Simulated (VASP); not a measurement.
# Al2O3 (I2_13) in VASP: further runs

The runs below take Al2O3 through single point, relaxation of cell and atoms, with PBE.

All numbers are computed with VASP 6.6.1; they aren't measurements. Logs are shortened: lines on timing, memory, paths and dates and some standing lists are left out, and cuts for length are marked.

**1. The cell of the first run**

It takes space group I2_13 (No. 199, cubic). The conventional cell has a = 9.137 Å, b = 9.137 Å, c = 9.137 Å, α = 90.00°, β = 90.00°, γ = 90.00°. Al (site symmetry 3) has 3 O at 1.65 Å within 2.2 Å. Within 2.2 Å of O (site symmetry 2) lie 2 Al at 1.65 Å.

The cell was generated, and may not be a known phase.

**2. Single point, PBE**

File INCAR:

```
SYSTEM = Al2O3
  ALGO = Normal
  EDIFF = 1E-7
  ENCUT = 520
  GGA = PE
  ISIF = 2
  ISMEAR = 0
  LASPH = .TRUE.
  LCHARG = .FALSE.
  LREAL = .FALSE.
  LWAVE = .FALSE.
  NBANDS = 35
  NELM = 80
  PREC = Accurate
  SIGMA = 0.1
```

File KPOINTS:

```
k-points
0
G
  4 4 4
  0 0 0
```

File POSCAR:

```
Al2O3
1.0
   -4.5686009300      4.5686009300      4.5686009300
    4.5686009300     -4.5686009300      4.5686009300
    4.5686009300      4.5686009300     -4.5686009300
Al O
4 6
Direct
    0.7500000000      0.7500000000      0.7500000000
    0.5000000000      0.0000000000      0.7500000000
    0.0000000000      0.7500000000      0.5000000000
    0.7500000000      0.5000000000      0.0000000000
    0.5866950600      0.8366950600      0.7500000000
    0.8366950600      0.7500000000      0.5866950600
    0.7500000000      0.5866950600      0.8366950600
    0.2500000000      0.9133049400      0.6633049400
    0.6633049400      0.2500000000      0.9133049400
    0.9133049400      0.6633049400      0.2500000000
```

Potentials or basis: VASP PAW PBE potentials, release 64 (Al, O).

Run with:

```
> cat potpaw_PBE.64/Al/POTCAR potpaw_PBE.64/O/POTCAR > POTCAR
> mpirun -np 1 vasp_std > vasp.out
```

OUTCAR:

```text
SYSTEM = Al2O3
   EDIFF = 1E-7
   ENCUT = 520
   GGA = PE
   ISIF = 2
   ISMEAR = 0
   LASPH = .TRUE.
   LREAL = .FALSE.
   NELM = 80
   PREC = Accurate

 ion  position               nearest neighbor table
   1  0.750  0.750  0.750-   5 1.65   6 1.65   7 1.65   2 3.23   3 3.23   4 3.23
   2  0.500  0.000  0.750-   5 1.65   8 1.65   9 1.65   1 3.23   4 3.23   3 3.23
   3  0.000  0.750  0.500-   6 1.65   8 1.65  10 1.65   1 3.23   4 3.23   2 3.23
   4  0.750  0.500  0.000-   7 1.65   9 1.65  10 1.65   3 3.23   1 3.23   2 3.23
   5  0.587  0.837  0.750-   1 1.65   2 1.65
   6  0.837  0.750  0.587-   1 1.65   3 1.65
   7  0.750  0.587  0.837-   1 1.65   4 1.65
   8  0.250  0.913  0.663-   2 1.65   3 1.65
   9  0.663  0.250  0.913-   2 1.65   4 1.65
  10  0.913  0.663  0.250-   3 1.65   4 1.65

  LATTYP: Found a body centered cubic cell.
 ALAT       =     9.1372018600

  Lattice vectors:

 A1 = (  -4.5686009300,   4.5686009300,   4.5686009300)
 A2 = (   4.5686009300,  -4.5686009300,   4.5686009300)
 A3 = (   4.5686009300,   4.5686009300,  -4.5686009300)

Analysis of symmetry for initial positions (statically):
=====================================================================
 Subroutine PRICEL returns:
 Original cell was already a primitive cell.

 Routine SETGRP: Setting up the symmetry group for a
 body centered cubic supercell.

 Subroutine GETGRP returns: Found 12 space group operations
 (whereof  3 operations were pure point group operations)
 out of a pool of 48 trial point group operations.

The static configuration has the point symmetry C_3 .
 The point group associated with its full space group is T   .

Analysis of symmetry for dynamics (positions and initial velocities):
=====================================================================
 Subroutine PRICEL returns:
 Original cell was already a primitive cell.

 Routine SETGRP: Setting up the symmetry group for a
 body centered cubic supercell.

 Subroutine GETGRP returns: Found 12 space group operations
 (whereof  3 operations were pure point group operations)
 out of a pool of 48 trial point group operations.

The dynamic configuration has the point symmetry C_3 .
 The point group associated with its full space group is T   .

 Subroutine INISYM returns: Found 12 space group operations
 (whereof  3 operations are pure point group operations),
 and found     1 'primitive' translations

----------------------------------------------------------------------------------------

                                     Primitive cell

  volume of cell :     381.4254

  direct lattice vectors                    reciprocal lattice vectors
    -4.568600930  4.568600930  4.568600930     0.000000000  0.109442695  0.109442695
     4.568600930 -4.568600930  4.568600930     0.109442695  0.000000000  0.109442695
     4.568600930  4.568600930 -4.568600930     0.109442695  0.109442695  0.000000000

  length of vectors
     7.913048930  7.913048930  7.913048930     0.154775344  0.154775344  0.154775344

  position of ions in fractional coordinates (direct lattice)
     0.750000000  0.750000000  0.750000000
     0.500000000  0.000000000  0.750000000
     0.000000000  0.750000000  0.500000000
     0.750000000  0.500000000  0.000000000
     0.586695060  0.836695060  0.750000000
     0.836695060  0.750000000  0.586695060
     0.750000000  0.586695060  0.836695060
     0.250000000  0.913304940  0.663304940
     0.663304940  0.250000000  0.913304940
     0.913304940  0.663304940  0.250000000

  ion indices of the primitive-cell ions
   primitive index   ion index
                 1           1
                 2           2
                 3           3
                 4           4
                 5           5
                 6           6
                 7           7
                 8           8
                 9           9
                10          10

----------------------------------------------------------------------------------------

 KPOINTS: k-points

Automatic generation of k-mesh.
 Grid dimensions read from file:
 generate k-points for:    4    4    4

 Generating k-lattice:

  Cartesian coordinates                     Fractional coordinates (reciprocal lattice)
     0.000000000  0.027360674  0.027360674     0.250000000  0.000000000  0.000000000
     0.027360674  0.000000000  0.027360674     0.000000000  0.250000000  0.000000000
     0.027360674  0.027360674  0.000000000     0.000000000  0.000000000  0.250000000

  Length of vectors
     0.038693836  0.038693836  0.038693836

  Shift w.r.t. Gamma in fractional coordinates (k-lattice)
     0.000000000  0.000000000  0.000000000

 Subroutine IBZKPT returns following result:
 ===========================================

 Found      8 irreducible k-points:

 Following reciprocal coordinates:
            Coordinates               Weight
  0.000000  0.000000  0.000000      1.000000
  0.250000  0.000000  0.000000     12.000000
  0.500000  0.000000  0.000000      6.000000
  0.250000  0.250000  0.000000     24.000000
  0.250000  0.250000  0.250000      2.000000
 -0.250000  0.250000  0.250000      6.000000
  0.500000  0.500000  0.250000     12.000000
  0.500000  0.500000  0.500000      1.000000
   k-points           NKPTS =      8   k-points in BZ     NKDIM =      8   number of bands    NBANDS=     35
   number of dos      NEDOS =    301   number of ions     NIONS =     10
   total plane-waves  NPLWV = 216000
   dimension x,y,z NGX =    60 NGY =   60 NGZ =   60
   dimension x,y,z NGXF=   120 NGYF=  120 NGZF=  120
   ions per type =               4   6
   NGX,Y,Z   is equivalent  to a cutoff of  12.61, 12.61, 12.61 a.u.
   NGXF,Y,Z  is equivalent  to a cutoff of  25.21, 25.21, 25.21 a.u.
 SYSTEM =  Al2O3
   PREC   = accura    normal or accurate (medium, high low for compatibility)
   ISTART =      0    job   : 0-new  1-cont  2-samecut
   ICHARG =      2    charge: 1-file 2-atom 10-const
   ISPIN  =      1    spin polarized calculation?
   LNONCOLLINEAR =      F non collinear calculations
   LSORBIT =      F    spin-orbit coupling
   LASPH  =      T    aspherical Exc in radial PAW
   ENCUT  =  520.0 eV  38.22 Ry    6.18 a.u.  14.71 14.71 14.71*2*pi/ulx,y,z
   NELM   =     80;   NELMIN=  2; NELMDL= -5     # of ELM steps
   EDIFF  = 0.1E-06   stopping-criterion for ELM
   LREAL  =      F    real-space projection
   EDIFFG = 0.1E-05   stopping-criterion for IOM
   NSW    =      0    number of steps for IOM
   IBRION =     -1    ionic relax: 0-MD 1-quasi-New 2-CG
   NFREE  =      0    steps in history (QN), initial steepest desc. (CG)
   ISIF   =      2    stress and relaxation
   ISYM   =      2    0-nonsym 1-usesym 2-fastsym
   POTIM  = 0.5000    time-step for ionic-motion
   TEBEG  =    0.0;   TEEND  =   0.0 temperature during run
   PSTRESS=    0.0 pullay stress
   NELECT =      48.0000    total number of electrons
   NUPDOWN=      -1.0000    fix difference up-down
   EMIN   =  10.00;   EMAX   =-10.00  energy-range for DOS
   EFERMI =   0.00;   METHOD = LEGACY
   ISMEAR =     0;   SIGMA  =   0.10  broadening in eV -4-tet -1-fermi 0-gaus
   EFERMI_NEDOS =   21; number of points for ismear=-14 and -15
   IALGO  =     38    algorithm
   IMIX   =      4    mixing-type and parameters
     AMIX     =   0.40;   BMIX     =  1.00
     AMIX_MAG =   1.60;   BMIX_MAG =  1.00
  volume/ion in A,a.u.               =      38.14       257.40
  Fermi-wavevector in a.u.,A,eV,Ry     =   0.820387  1.550306  9.157191  0.673035
  Thomas-Fermi vector in A             =   1.931360
   LORBIT       =      0    0 simple, 1 ext, 2 COOP (PROOUT), +10 PAW based schemes
   GGA     = PE    functional components
   LHFCALC =     F    Hartree Fock is set to
   AEXX    =    0.0000 exact exchange contribution
   IVDW    =     0    specifies the selected vdW correction
   LEPSILON=     F    determine dielectric tensor
   LRPA    =     F    only Hartree local field effects (RPA)
 non-spin polarized calculation
 Gauss-broadening in eV      SIGMA  =   0.10
  energy-cutoff  :      520.00
  volume of cell :      381.43
 maximum number of plane-waves:     10332
 NGX is ok and might be reduce to    60

 number of electron      47.9999990 magnetization

 Free energy of the ion-electron system (eV)
  ---------------------------------------------------
  ext. energy  EPLUGINS =         0.00000000
  ---------------------------------------------------
  free energy    TOTEN  =       -68.46383507 eV

  energy without entropy =      -68.46383507  energy(sigma->0) =      -68.46383507

 E-fermi :  -3.5064     XC(G=0):  -4.4930

 val. band max:       -3.9759736235   @ k =   0.2500   0.2500   0.0000
 cond. band min:       0.0190286704   @ k =   0.0000   0.0000   0.0000
 fundamental gap:      3.9950022938
 Fermi energy:        -3.5063817730

 k-point     1 :       0.0000    0.0000    0.0000
  band No.  band energies     occupation
      1     -20.6655      2.00000
      2     -20.1102      2.00000
      3     -20.1102      2.00000
      4     -20.1102      2.00000
      5     -19.7976      2.00000
      6     -19.7976      2.00000
[... 27 lines left out ...]
     34       4.4481      0.00000
     35       4.6348      0.00000

 k-point     2 :       0.2500    0.0000    0.0000
  band No.  band energies     occupation
      1     -20.6280      2.00000
      2     -20.2855      2.00000
      3     -20.1107      2.00000
      4     -19.9722      2.00000
      5     -19.7972      2.00000
      6     -19.7968      2.00000
[... 27 lines left out ...]
     34       4.7403      0.00000
     35       4.9310      0.00000

 k-point     3 :       0.5000    0.0000    0.0000
  band No.  band energies     occupation
      1     -20.5660      2.00000
      2     -20.3991      2.00000
      3     -20.1111      2.00000
      4     -19.9207      2.00000
      5     -19.7969      2.00000
      6     -19.7956      2.00000
[... 27 lines left out ...]
     34       5.0674      0.00000
     35       5.2571      0.00000

 k-point     4 :       0.2500    0.2500    0.0000
  band No.  band energies     occupation
      1     -20.5660      2.00000
      2     -20.3990      2.00000
      3     -20.1113      2.00000
      4     -19.9204      2.00000
      5     -19.7967      2.00000
      6     -19.7958      2.00000
[... 27 lines left out ...]
     34       5.0246      0.00000
     35       5.1982      0.00000

 k-point     5 :       0.2500    0.2500    0.2500
  band No.  band energies     occupation
      1     -20.4987      2.00000
      2     -20.4987      2.00000
      3     -19.9999      2.00000
      4     -19.9999      2.00000
      5     -19.7959      2.00000
      6     -19.7959      2.00000
[... 27 lines left out ...]
     34       5.2122      0.00000
     35       5.7103      0.00000

 k-point     6 :      -0.2500    0.2500    0.2500
  band No.  band energies     occupation
      1     -20.5895      2.00000
      2     -20.3170      2.00000
      3     -20.1980      2.00000
      4     -19.8910      2.00000
      5     -19.7970      2.00000
      6     -19.7963      2.00000
[... 27 lines left out ...]
     34       4.9662      0.00000
     35       5.0306      0.00000

 k-point     7 :       0.5000    0.5000    0.2500
  band No.  band energies     occupation
      1     -20.5219      2.00000
      2     -20.3992      2.00000
      3     -20.2304      2.00000
      4     -19.8439      2.00000
      5     -19.7965      2.00000
      6     -19.7956      2.00000
[... 27 lines left out ...]
     34       5.0892      0.00000
     35       5.1253      0.00000

 k-point     8 :       0.5000    0.5000    0.5000
  band No.  band energies     occupation
      1     -20.3993      2.00000
      2     -20.3993      2.00000
      3     -20.3993      2.00000
      4     -19.7959      2.00000
      5     -19.7959      2.00000
      6     -19.7959      2.00000
[... 27 lines left out ...]
     34       5.1010      0.00000
     35       5.5186      0.00000

------------------------ aborting loop because EDIFF is reached ----------------------------------------

  FORCE on cell =-STRESS in cart. coord.  units (eV):
  Direction    XX          YY          ZZ          XY          YZ          ZX
  --------------------------------------------------------------------------------------
  -------------------------------------------------------------------------------------
  Total        8.9459428      8.9459428      8.9459428      0.0000000      0.0000000      0.0000000
  in kB       37.5774267     37.5774267     37.5774267      0.0000000      0.0000000      0.0000000
  external PRESSURE =      37.5774267 kB  Pullay stress =       0.0000000 kB

 VOLUME and BASIS-vectors are now :
 -----------------------------------------------------------------------------
  energy-cutoff  :      520.00
  volume of cell :      381.43
      direct lattice vectors                 reciprocal lattice vectors
    -4.568600930  4.568600930  4.568600930     0.000000000  0.109442695  0.109442695
     4.568600930 -4.568600930  4.568600930     0.109442695  0.000000000  0.109442695
     4.568600930  4.568600930 -4.568600930     0.109442695  0.109442695  0.000000000

 POSITION                                       TOTAL-FORCE (eV/Angst)
 -----------------------------------------------------------------------------------
      3.42645      3.42645      3.42645        -0.400925     -0.400925     -0.400925
      1.14215      5.71075     -1.14215         0.400925      0.400925     -0.400925
      5.71075     -1.14215      1.14215         0.400925     -0.400925      0.400925
     -1.14215      1.14215      5.71075        -0.400925      0.400925      0.400925
      4.56860      2.28430      3.07645         0.000000     -0.000000     -0.095526
      2.28430      3.07645      4.56860         0.000000     -0.095526     -0.000000
      3.07645      4.56860      2.28430        -0.095526     -0.000000     -0.000000
      6.06075      0.00000      2.28430         0.095526     -0.000000     -0.000000
      2.28430      6.06075      0.00000         0.000000      0.095526     -0.000000
      0.00000      2.28430      6.06075         0.000000     -0.000000      0.095526
 -----------------------------------------------------------------------------------
    total drift:                                0.000007      0.000007      0.000007

  FREE ENERGIE OF THE ION-ELECTRON SYSTEM (eV)
  ---------------------------------------------------
  free  energy   TOTEN  =       -68.4638350706 eV

  energy  without entropy=      -68.4638350706  energy(sigma->0) =      -68.46383507
```

Run time: 2.3 min. Hardware: 1 thread of Intel Xeon Platinum 8488C (Sapphire Rapids), shared host; peak memory 0.52 GiB.

Results:

- Free energy: -68.4638 eV
- Pressure: 3.8 GPa
- Largest force: 0.694 eV/Å
- Band gap on the k mesh: 4.00 eV (least direct gap 4.16 eV)

Forces in eV/Å, atoms in the order of the input:
```
Al  -0.401 -0.401 -0.401
Al   0.401  0.401 -0.401
Al   0.401 -0.401  0.401
Al  -0.401  0.401  0.401
O    0.000  0.000 -0.096
O    0.000 -0.096  0.000
O   -0.096  0.000  0.000
O    0.096  0.000  0.000
O    0.000  0.096  0.000
O    0.000  0.000  0.096
```

Caveat: the cell stands under pressure. A k mesh can miss the band edges.

**3. Single point, PBE**

This run uses another cell than the first one, of 43.02 Å³/atom.

File INCAR:

```
ALGO = Normal
EDIFF = 1E-6
ENCUT = 520
GGA = PE
ISIF = 2
ISMEAR = 0
LASPH = T
LCHARG = T
LELF = T
LREAL = F
LVHAR = T
LWAVE = F
NBANDS = 35
NELM = 60
PREC = Accurate
SIGMA = 0.02
```

File KPOINTS:

```
k-points
0
Gamma
  4 4 4
```

File POSCAR:

```
Al2O3
1.0
   -4.7554258845      4.7554258845      4.7554258845
    4.7554258845     -4.7554258845      4.7554258845
    4.7554258845      4.7554258845     -4.7554258845
Al O
4 6
Direct
    0.7407154860      0.7407154860      0.7407154860
    0.5000000000      0.0000000000      0.7592845140
    0.0000000000      0.7592845140      0.5000000000
    0.7592845140      0.5000000000      0.0000000000
    0.6094146419      0.8594146419      0.7500000000
    0.8594146419      0.7500000000      0.6094146419
    0.7500000000      0.6094146419      0.8594146419
    0.2500000000      0.8905853581      0.6405853581
    0.6405853581      0.2500000000      0.8905853581
    0.8905853581      0.6405853581      0.2500000000
```

Potentials or basis: VASP PAW PBE potentials, release 64 (Al, O).

Run with:

```
> cat potpaw_PBE.64/Al/POTCAR potpaw_PBE.64/O/POTCAR > POTCAR
> mpirun -np 1 vasp_std > vasp.out
```

Wall time 2.5 min (1 thread of Intel Xeon Platinum 8488C (Sapphire Rapids), shared host); peak memory 0.59 GiB.

The run converged. Its results:

```yaml
Free_energy: -69.1902 eV
Pressure: 0.0 GPa
Largest_force: 0.006 eV/Å
Band_gap_on_the_k_mesh: 4.01 eV (least direct gap 4.19 eV)
```

Forces in eV/Å, atoms in the order of the input:
```
Al  -0.003 -0.003 -0.003
Al   0.003  0.003 -0.003
Al   0.003 -0.003  0.003
Al  -0.003  0.003  0.003
O    0.000  0.000  0.004
O    0.000  0.004  0.000
O    0.004  0.000  0.000
O   -0.004  0.000  0.000
O    0.000 -0.004  0.000
O    0.000  0.000 -0.004
```

Levels at points of the mesh, in eV from the valence-band top:
```tsv
k point	band 21	band 22	band 23	band 24	band 25	band 26	band 27	band 28
(0.00, 0.00, 0.00)	-0.37	-0.17	-0.17	-0.17	4.01	6.91	6.91	6.91
(0.50, 0.00, 0.00)	-0.52	-0.20	-0.10	0.00	4.75	5.36	6.51	6.76
(0.50, 0.50, 0.50)	-0.69	0.00	0.00	0.00	5.61	5.61	5.61	6.35
```

A k mesh can miss the band edges.

[end of part 1 of 2]
